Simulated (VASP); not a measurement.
Here is a VASP 6.6.1 calculation.

INCAR

```
PREC = Accurate ; ENCUT = 600
EDIFF = 1E-6 ; ISMEAR = 0
SIGMA = 0.01 ; LREAL = F
LASPH = T ; NELM = 120
ALGO = Normal ; ISIF = 2
LWAVE = F ; LCHARG = F
GGA = PE ; NBANDS = 19
GGA_COMPAT = F
```

The input KPOINTS:

```
regular mesh
0
Gamma
  4 4 4
```

The input POSCAR:

```
ZrO2
1.0
    0.0000000000      2.4199695200      2.4199695200
    2.4199695200      0.0000000000      2.4199695200
    2.4199695200      2.4199695200      0.0000000000
Zr O
1 2
Direct
    0.0000000000      0.0000000000      0.0000000000
    0.2500000000      0.2500000000      0.2500000000
    0.7500000000      0.7500000000      0.7500000000
```

Potentials or basis: VASP PAW PBE potentials, release 64 (Zr_sv, O).

The run is started by

```bash
$ cat potpaw_PBE.64/Zr_sv/POTCAR potpaw_PBE.64/O/POTCAR > POTCAR
$ mpirun -np 1 vasp_std > vasp.out
```

Problem. What does it give for the pressure?

Solution. 56.0 GPa.

Problem. Estimate the band gap on the k mesh.

Solution. 3.75 eV, indirect (least direct gap 4.33 eV).

Caveat: the k points lie up to 0.56 Å⁻¹ apart. A k mesh can miss the band edges.

The PBE single point behind this (3 atoms in its input) took 9.2 s on one MPI rank of Intel Xeon 6975P-C. The host was shared with other jobs.
